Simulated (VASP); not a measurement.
# SiO2 (P3_221) in VASP: further runs

Aim: see how the results for SiO2 move with the level of theory and the settings. Levels: PBE, LDA, RPBE. Tasks: single point.

All numbers are computed with VASP 6.6.1; they aren't measurements. Logs are shortened: lines on timing, memory, paths and dates and some standing lists are left out, and cuts for length are marked.

## 1. The cell of the first run

The structure is trigonal, space group P3_221 (No. 154). The conventional cell has a = 4.917 Å, b = 4.917 Å, c = 5.432 Å, α = 90.00°, β = 90.00°, γ = 120.00°. Within 2.1 Å of Si (site symmetry 2) lie 4 O at 1.61 to 1.62 Å. Within 2.1 Å of O (site symmetry 1) lie 2 Si at 1.61 to 1.62 Å.

## 2. Single point, PBE

The input, INCAR:

```
SYSTEM = SiO2
  PREC = Accurate
  ENCUT = 600
  EDIFF = 1E-6
  ISMEAR = -1
  SIGMA = 0.05
  LREAL = .FALSE.
  LASPH = .TRUE.
  NELM = 120
  ALGO = Normal
  ISIF = 2
  LWAVE = .FALSE.
  LCHARG = .FALSE.
  GGA = PE
  NBANDS = 34
  GGA_COMPAT = .FALSE.
```

The input, KPOINTS:

```
Automatic mesh
0
G
  4 4 3
  0 0 0
```

The input, POSCAR:

```
SiO2
1.0
    4.9165578074      0.0000000000      0.0000000000
   -2.4582789037      4.2578639604      0.0000000000
    0.0000000000      0.0000000000      5.4316252501
Si O
3 6
Direct
    0.4687982300      0.0000000000      0.6666666667
    0.5312017700      0.5312017700      0.0000000000
    0.0000000000      0.4687982300      0.3333333333
    0.7314397900      0.1445383600      0.4521804000
    0.8554616400      0.5869014300      0.1188470667
    0.4130985700      0.2685602100      0.7855137333
    0.2685602100      0.4130985700      0.2144862667
    0.5869014300      0.8554616400      0.8811529333
    0.1445383600      0.7314397900      0.5478196000
```

Potentials or basis: VASP PAW PBE potentials, release 64 (Si, O).

Started as:

```
> cat potpaw_PBE.64/Si/POTCAR potpaw_PBE.64/O/POTCAR > POTCAR
> mpirun -np 1 vasp_std > vasp.out
```

OUTCAR:

```text
SYSTEM = SiO2
   PREC = Accurate
   ENCUT = 600
   EDIFF = 1E-6
   ISMEAR = -1
   LREAL = .FALSE.
   LASPH = .TRUE.
   NELM = 120
   ISIF = 2
   GGA = PE

 ion  position               nearest neighbor table
   1  0.469  0.000  0.667-   6 1.61   9 1.61   8 1.62   4 1.62   2 3.06   2 3.06   3 3.06   3 3.06

   2  0.531  0.531  0.000-   5 1.61   8 1.61   7 1.62   6 1.62   3 3.06   3 3.06   1 3.06   1 3.06

   3  0.000  0.469  0.333-   7 1.61   4 1.61   5 1.62   9 1.62   2 3.06   2 3.06   1 3.06   1 3.06

   4  0.731  0.145  0.452-   3 1.61   1 1.62
   5  0.855  0.587  0.119-   2 1.61   3 1.62
   6  0.413  0.269  0.786-   1 1.61   2 1.62
   7  0.269  0.413  0.214-   3 1.61   2 1.62
   8  0.587  0.855  0.881-   2 1.61   1 1.62
   9  0.145  0.731  0.548-   1 1.61   3 1.62

  LATTYP: Found a hexagonal cell.
 ALAT       =     4.9165578074
 C/A-ratio  =     1.1047617994

  Lattice vectors:

 A1 = (   4.9165578074,   0.0000000000,   0.0000000000)
 A2 = (  -2.4582789037,   4.2578639604,   0.0000000000)
 A3 = (   0.0000000000,   0.0000000000,   5.4316252501)

Analysis of symmetry for initial positions (statically):
=====================================================================
 Subroutine PRICEL returns:
 Original cell was already a primitive cell.

 Routine SETGRP: Setting up the symmetry group for a
 hexagonal supercell.

 Subroutine GETGRP returns: Found  6 space group operations
 (whereof  2 operations were pure point group operations)
 out of a pool of 24 trial point group operations.

The static configuration has the point symmetry C_2 .
 The point group associated with its full space group is D_3 .

Analysis of symmetry for dynamics (positions and initial velocities):
=====================================================================
 Subroutine PRICEL returns:
 Original cell was already a primitive cell.

 Routine SETGRP: Setting up the symmetry group for a
 hexagonal supercell.

 Subroutine GETGRP returns: Found  6 space group operations
 (whereof  2 operations were pure point group operations)
 out of a pool of 24 trial point group operations.

The dynamic configuration has the point symmetry C_2 .
 The point group associated with its full space group is D_3 .

 Subroutine INISYM returns: Found  6 space group operations
 (whereof  2 operations are pure point group operations),
 and found     1 'primitive' translations

----------------------------------------------------------------------------------------

                                     Primitive cell

  volume of cell :     113.7058

  direct lattice vectors                    reciprocal lattice vectors
     4.916557807  0.000000000  0.000000000     0.203394334  0.117429773  0.000000000
    -2.458278904  4.257863960  0.000000000     0.000000000  0.234859547  0.000000000
     0.000000000  0.000000000  5.431625250     0.000000000  0.000000000  0.184106958

  length of vectors
     4.916557807  4.916557807  5.431625250     0.234859547  0.234859547  0.184106958

  position of ions in fractional coordinates (direct lattice)
     0.468798230  0.000000000  0.666666667
     0.531201770  0.531201770  0.000000000
     1.000000000  0.468798230  0.333333333
     0.731439790  0.144538360  0.452180400
     0.855461640  0.586901430  0.118847067
     0.413098570  0.268560210  0.785513733
     0.268560210  0.413098570  0.214486267
     0.586901430  0.855461640  0.881152933
     0.144538360  0.731439790  0.547819600

  ion indices of the primitive-cell ions
   primitive index   ion index
                 1           1
                 2           2
                 3           3
                 4           4
                 5           5
                 6           6
                 7           7
                 8           8
                 9           9

----------------------------------------------------------------------------------------

 KPOINTS: Automatic mesh

Automatic generation of k-mesh.
 Grid dimensions read from file:
 generate k-points for:    4    4    3

 Generating k-lattice:

  Cartesian coordinates                     Fractional coordinates (reciprocal lattice)
     0.050848583  0.029357443  0.000000000     0.250000000 -0.000000000  0.000000000
     0.000000000  0.058714887  0.000000000     0.000000000  0.250000000  0.000000000
     0.000000000  0.000000000  0.061368986     0.000000000  0.000000000  0.333333333

  Length of vectors
     0.058714887  0.058714887  0.061368986

  Shift w.r.t. Gamma in fractional coordinates (k-lattice)
     0.000000000  0.000000000  0.000000000

 Subroutine IBZKPT returns following result:
 ===========================================

 Found      9 irreducible k-points:

 Following reciprocal coordinates:
            Coordinates               Weight
  0.000000  0.000000  0.000000      1.000000
  0.250000 -0.000000  0.000000      6.000000
  0.500000 -0.000000  0.000000      3.000000
  0.250000  0.250000  0.000000      6.000000
  0.000000  0.000000  0.333333      2.000000
  0.250000 -0.000000  0.333333      6.000000
  0.000000  0.250000  0.333333      6.000000
  0.500000 -0.000000  0.333333      6.000000
  0.250000  0.250000  0.333333     12.000000
   k-points           NKPTS =      9   k-points in BZ     NKDIM =      9   number of bands    NBANDS=     34
   number of dos      NEDOS =    301   number of ions     NIONS =      9
   total plane-waves  NPLWV =  76800
   dimension x,y,z NGX =    40 NGY =   40 NGZ =   48
   dimension x,y,z NGXF=    80 NGYF=   80 NGZF=   96
   ions per type =               3   6
   NGX,Y,Z   is equivalent  to a cutoff of  13.53, 13.53, 14.69 a.u.
   NGXF,Y,Z  is equivalent  to a cutoff of  27.05, 27.05, 29.38 a.u.
 SYSTEM =  SiO2
   PREC   = accura    normal or accurate (medium, high low for compatibility)
   ISTART =      0    job   : 0-new  1-cont  2-samecut
   ICHARG =      2    charge: 1-file 2-atom 10-const
   ISPIN  =      1    spin polarized calculation?
   LNONCOLLINEAR =      F non collinear calculations
   LSORBIT =      F    spin-orbit coupling
   LASPH  =      T    aspherical Exc in radial PAW
   ENCUT  =  600.0 eV  44.10 Ry    6.64 a.u.   9.82  9.82 10.85*2*pi/ulx,y,z
   NELM   =    120;   NELMIN=  2; NELMDL= -5     # of ELM steps
   EDIFF  = 0.1E-05   stopping-criterion for ELM
   LREAL  =      F    real-space projection
   EDIFFG = 0.1E-04   stopping-criterion for IOM
   NSW    =      0    number of steps for IOM
   IBRION =     -1    ionic relax: 0-MD 1-quasi-New 2-CG
   NFREE  =      0    steps in history (QN), initial steepest desc. (CG)
   ISIF   =      2    stress and relaxation
   ISYM   =      2    0-nonsym 1-usesym 2-fastsym
   POTIM  = 0.5000    time-step for ionic-motion
   TEBEG  =    0.0;   TEEND  =   0.0 temperature during run
   PSTRESS=    0.0 pullay stress
   NELECT =      48.0000    total number of electrons
   NUPDOWN=      -1.0000    fix difference up-down
   EMIN   =  10.00;   EMAX   =-10.00  energy-range for DOS
   EFERMI =   0.00;   METHOD = LEGACY
   ISMEAR =    -1;   SIGMA  =   0.05  broadening in eV -4-tet -1-fermi 0-gaus
   EFERMI_NEDOS =   21; number of points for ismear=-14 and -15
   IALGO  =     38    algorithm
   IMIX   =      4    mixing-type and parameters
     AMIX     =   0.40;   BMIX     =  1.00
     AMIX_MAG =   1.60;   BMIX_MAG =  1.00
  volume/ion in A,a.u.               =      12.63        85.26
  Fermi-wavevector in a.u.,A,eV,Ry     =   1.228083  2.320740 20.520137  1.508187
  Thomas-Fermi vector in A             =   2.363022
   LORBIT       =      0    0 simple, 1 ext, 2 COOP (PROOUT), +10 PAW based schemes
   GGA     = PE    functional components
   LHFCALC =     F    Hartree Fock is set to
   AEXX    =    0.0000 exact exchange contribution
   IVDW    =     0    specifies the selected vdW correction
   LEPSILON=     F    determine dielectric tensor
   LRPA    =     F    only Hartree local field effects (RPA)
 non-spin polarized calculation
  energy-cutoff  :      600.00
  volume of cell :      113.71
 maximum number of plane-waves:      3801
 NGX is ok and might be reduce to    40
   NGX = 19   NGY = 19   NGZ = 21

 number of electron      48.0000009 magnetization

 Free energy of the ion-electron system (eV)
  ---------------------------------------------------
  ext. energy  EPLUGINS =         0.00000000
  ---------------------------------------------------
  free energy    TOTEN  =       -71.08569608 eV

  energy without entropy =      -71.08569608  energy(sigma->0) =      -71.08569608

 E-fermi :   2.2141     XC(G=0):  -9.1868

 val. band max:        1.0284193965   @ k =   0.2500   0.2500   0.0000
 cond. band min:       7.0031974595   @ k =   0.0000   0.0000   0.0000
 fundamental gap:      5.9747780630
 Fermi energy:         2.2141306818

 k-point     1 :       0.0000    0.0000    0.0000
  band No.  band energies     occupation
      1     -18.3504      2.00000
      2     -16.8393      2.00000
      3     -16.8393      2.00000
      4     -16.1873      2.00000
      5     -16.1609      2.00000
      6     -16.1609      2.00000
[... 26 lines left out ...]
     33      13.6531      0.00000
     34      13.6532      0.00000

 k-point     2 :       0.2500   -0.0000    0.0000
  band No.  band energies     occupation
      1     -18.1732      2.00000
      2     -17.0383      2.00000
      3     -16.8135      2.00000
      4     -16.2367      2.00000
      5     -16.1935      2.00000
      6     -16.1704      2.00000
[... 26 lines left out ...]
     33      13.4378      0.00000
     34      13.5593      0.00000
[... 220 lines left out ...]
     33      12.6647      0.00000
     34      13.1113      0.00000

 k-point     9 :       0.2500    0.2500    0.3333
  band No.  band energies     occupation
      1     -17.8108      2.00000
      2     -17.3829      2.00000
      3     -16.8527      2.00000
      4     -16.2602      2.00000
      5     -16.2320      2.00000
      6     -16.1921      2.00000
[... 26 lines left out ...]
     33      12.7238      0.00000
     34      12.9045      0.00000

------------------------ aborting loop because EDIFF is reached ----------------------------------------

  FORCE on cell =-STRESS in cart. coord.  units (eV):
  Direction    XX          YY          ZZ          XY          YZ          ZX
  --------------------------------------------------------------------------------------
  -------------------------------------------------------------------------------------
  Total        3.9064586      3.9064586      3.7934292     -0.0000000      0.0000000      0.0000000
  in kB       55.0441378     55.0441378     53.4514922     -0.0000000      0.0000000      0.0000000
  external PRESSURE =      54.5132559 kB  Pullay stress =       0.0000000 kB

 VOLUME and BASIS-vectors are now :
 -----------------------------------------------------------------------------
  energy-cutoff  :      600.00
  volume of cell :      113.71
      direct lattice vectors                 reciprocal lattice vectors
     4.916557807  0.000000000  0.000000000     0.203394334  0.117429773  0.000000000
    -2.458278904  4.257863960  0.000000000     0.000000000  0.234859547  0.000000000
     0.000000000  0.000000000  5.431625250     0.000000000  0.000000000  0.184106958

 POSITION                                       TOTAL-FORCE (eV/Angst)
 -----------------------------------------------------------------------------------
      2.30487      0.00000      3.62108         0.035864     -0.000000      0.000000
      1.30584      2.26178      0.00000        -0.017932     -0.031059      0.000000
     -1.15244      1.99608      1.81054        -0.017932      0.031059      0.000000
      3.24085      0.61542      2.45607         0.125378     -0.201007     -0.140131
      2.76316      2.49895      0.64553         0.111389      0.209084     -0.140131
      1.37083      1.14349      4.26662        -0.236766     -0.008077     -0.140131
      0.30488      1.75892      1.16501         0.111389     -0.209084      0.140131
      0.78257      3.64244      4.78609         0.125378      0.201007      0.140131
     -1.08745      3.11437      2.97555        -0.236766      0.008077      0.140131
 -----------------------------------------------------------------------------------
    total drift:                               -0.000001     -0.000001     -0.000000

  FREE ENERGIE OF THE ION-ELECTRON SYSTEM (eV)
  ---------------------------------------------------
  free  energy   TOTEN  =       -71.0856960803 eV

  energy  without entropy=      -71.0856960803  energy(sigma->0) =      -71.08569608
```

Run time: 40 s. Hardware: 1 thread of Intel Xeon Platinum 8375C at 2.90GHz (Ice Lake), shared host; peak memory 0.25 GiB.

Results:

- Free energy: -71.0857 eV
- Pressure: 5.5 GPa
- Largest force: 0.275 eV/Å
- Band gap on the k mesh: 5.97 eV (least direct gap 6.26 eV)

Forces in eV/Å, atoms in the order of the input:
```
Si   0.036  0.000  0.000
Si  -0.018 -0.031  0.000
Si  -0.018  0.031  0.000
O    0.125 -0.201 -0.140
O    0.111  0.209 -0.140
O   -0.237 -0.008 -0.140
O    0.111 -0.209  0.140
O    0.125  0.201  0.140
O   -0.237  0.008  0.140
```

Caveat: the cell stands under pressure; an odd mesh through Γ misses points on the zone boundary, where band edges can lie.

## 3. Single point, LDA

This run uses another cell than the first one, of 12.24 Å³/atom.

The input, INCAR:

```
SYSTEM = SiO2
PREC     = Accurate       ! precision mode
ENCUT    = 600            ! plane-wave cutoff, eV
EDIFF    = 1E-6           ! SCF threshold, eV
ISMEAR   = -1             ! smearing method
SIGMA    = 0.05           ! smearing width, eV
LREAL    = .FALSE.        ! projectors in reciprocal space
LASPH    = .TRUE.         ! aspherical terms in the spheres
NELM     = 120            ! most SCF steps
ALGO     = Normal         ! electronic algorithm
ISIF     = 2              ! what is computed and relaxed
LWAVE    = .FALSE.        ! write WAVECAR
LCHARG   = .FALSE.        ! write CHGCAR
GGA      = CA             ! functional
NBANDS   = 34             ! bands
GGA_COMPAT= .FALSE.
```

The input, KPOINTS:

```
regular mesh
0
G
  6 6 5
  0 0 0
```

The input, POSCAR:

```
SiO2
1.0
    4.8685640420      0.0000000000      0.0000000000
   -2.4342820210      4.2163001403      0.0000000000
    0.0000000000      0.0000000000      5.3668478268
Si O
3 6
Direct
    0.4650030310      0.0000000000      0.6666666667
    0.5349969690      0.5349969690      0.0000000000
    0.0000000000      0.4650030310      0.3333333333
    0.7242968058      0.1355512989      0.4457868099
    0.8644487011      0.5887455069      0.1124534766
    0.4112544931      0.2757031942      0.7791201433
    0.2757031942      0.4112544931      0.2208798567
    0.5887455069      0.8644487011      0.8875465234
    0.1355512989      0.7242968058      0.5542131901
```

Potentials or basis: VASP PAW LDA potentials, release 64 (Si, O).

Started as:

```
> cat potpaw_LDA.64/Si/POTCAR potpaw_LDA.64/O/POTCAR > POTCAR
> mpirun -np 1 vasp_std > vasp.out
```

OUTCAR:

```text
SYSTEM = SiO2
   PREC = Accurate
   ENCUT = 600
   EDIFF = 1E-6
   ISMEAR = -1
   LREAL = .FALSE.
   LASPH = .TRUE.
   NELM = 120
   ISIF = 2
   GGA = CA

 ion  position               nearest neighbor table
   1  0.465  0.000  0.667-   6 1.61   9 1.61   8 1.61   4 1.61   2 3.04   2 3.04   3 3.04   3 3.04

   2  0.535  0.535  0.000-   8 1.61   5 1.61   6 1.61   7 1.61   1 3.04   1 3.04   3 3.04   3 3.04

   3  0.000  0.465  0.333-   4 1.61   7 1.61   5 1.61   9 1.61   2 3.04   2 3.04   1 3.04   1 3.04

   4  0.724  0.136  0.446-   3 1.61   1 1.61
   5  0.864  0.589  0.112-   2 1.61   3 1.61
   6  0.411  0.276  0.779-   1 1.61   2 1.61
   7  0.276  0.411  0.221-   3 1.61   2 1.61
   8  0.589  0.864  0.888-   2 1.61   1 1.61
   9  0.136  0.724  0.554-   1 1.61   3 1.61

  LATTYP: Found a hexagonal cell.
 ALAT       =     4.8685640420
 C/A-ratio  =     1.1023471768

  Lattice vectors:

 A1 = (   4.8685640420,   0.0000000000,   0.0000000000)
[... 198 lines left out ...]
 Fermi energy:         2.2240433609

 k-point     1 :       0.0000    0.0000    0.0000
  band No.  band energies     occupation
      1     -18.1708      2.00000
      2     -16.5580      2.00000
      3     -16.5580      2.00000
      4     -15.8577      2.00000
      5     -15.8485      2.00000
      6     -15.8485      2.00000
[... 877 lines left out ...]
     33      12.6251      0.00000
     34      12.9887      0.00000

 [... further k-points ...]

------------------------ aborting loop because EDIFF is reached ----------------------------------------

  FORCE on cell =-STRESS in cart. coord.  units (eV):
  Direction    XX          YY          ZZ          XY          YZ          ZX
  --------------------------------------------------------------------------------------
  -------------------------------------------------------------------------------------
  Total        0.2358723      0.2358723      0.2662912      0.0000000      0.0000000      0.0000000
  in kB        3.4303299      3.4303299      3.8727165      0.0000000      0.0000000      0.0000000
  external PRESSURE =       3.5777921 kB  Pullay stress =       0.0000000 kB

 VOLUME and BASIS-vectors are now :
 -----------------------------------------------------------------------------
  energy-cutoff  :      600.00
  volume of cell :      110.17
      direct lattice vectors                 reciprocal lattice vectors
     4.868564042  0.000000000  0.000000000     0.205399373  0.118587383  0.000000000
    -2.434282021  4.216300140  0.000000000     0.000000000  0.237174766  0.000000000
     0.000000000  0.000000000  5.366847827     0.000000000  0.000000000  0.186329114

 POSITION                                       TOTAL-FORCE (eV/Angst)
 -----------------------------------------------------------------------------------
      2.26390      0.00000      3.57790        -0.019070      0.000000      0.000000
      1.30233      2.25571      0.00000         0.009535      0.016515      0.000000
     -1.13195      1.96059      1.78895         0.009535     -0.016515      0.000000
      3.19632      0.57152      2.39247         0.001808     -0.022717     -0.013104
      2.77545      2.48233      0.60352         0.018769      0.012924     -0.013104
      1.33108      1.16245      4.18142        -0.020577      0.009793     -0.013104
      0.34117      1.73397      1.18543         0.018769     -0.012924      0.013104
      0.76203      3.64478      4.76333         0.001808      0.022717      0.013104
     -1.10320      3.05385      2.97438        -0.020577     -0.009793      0.013104
 -----------------------------------------------------------------------------------
    total drift:                               -0.000000     -0.000000      0.000000

  FREE ENERGIE OF THE ION-ELECTRON SYSTEM (eV)
  ---------------------------------------------------
  free  energy   TOTEN  =       -77.9334012889 eV

  energy  without entropy=      -77.9334012889  energy(sigma->0) =      -77.93340129
```

stdout:

```text
POSCAR found type information on POSCAR SiO
 POSCAR found :  2 types and       9 ions
 scaLAPACK will be used
 LDA part: xc-table for (Slater(with rela. corr.)+CA(PZ))
 , standard interpolation
 POSCAR, INCAR and KPOINTS ok, starting setup
 FFT: planning ... GRIDC
 FFT: planning ... GRID_SOFT
 FFT: planning ... GRID
 WAVECAR not read
 entering main loop
```

Run time: 93 s. Hardware: 1 thread of Intel Xeon Platinum 8375C at 2.90GHz (Ice Lake), shared host; peak memory 0.25 GiB.

Results:

| Quantity | Value |
| --- | --- |
| Free energy | -77.9334 eV |
| Pressure | 0.4 GPa |
| Largest force | 0.026 eV/Å |
| Band gap on the k mesh | 5.83 eV (least direct gap 6.13 eV) |

Forces on the atoms (eV/Å):
```
Si  -0.019  0.000  0.000
Si   0.010  0.017  0.000
Si   0.010 -0.017  0.000
O    0.002 -0.023 -0.013
O    0.019  0.013 -0.013
O   -0.021  0.010 -0.013
O    0.019 -0.013  0.013
O    0.002  0.023  0.013
O   -0.021 -0.010  0.013
```

Levels at points of the mesh, in eV from the valence-band top:
| k point | band 20 | band 21 | band 22 | band 23 | band 24 | band 25 | band 26 | band 27 | band 28 | band 29 |
| --- | --- | --- | --- | --- | --- | --- | --- | --- | --- | --- |
| (0.00, 0.00, 0.00) | -1.05 | -1.05 | -0.84 | -0.30 | -0.30 | 5.83 | 9.04 | 9.04 | 9.69 | 9.69 |
| (0.50, 0.00, 0.00) | -1.11 | -1.03 | -0.74 | -0.28 | -0.05 | 8.15 | 8.85 | 9.41 | 9.45 | 10.40 |

Caveat: an odd mesh through Γ misses points on the zone boundary, where band edges can lie.

(Part 1 of 2 ends here.)
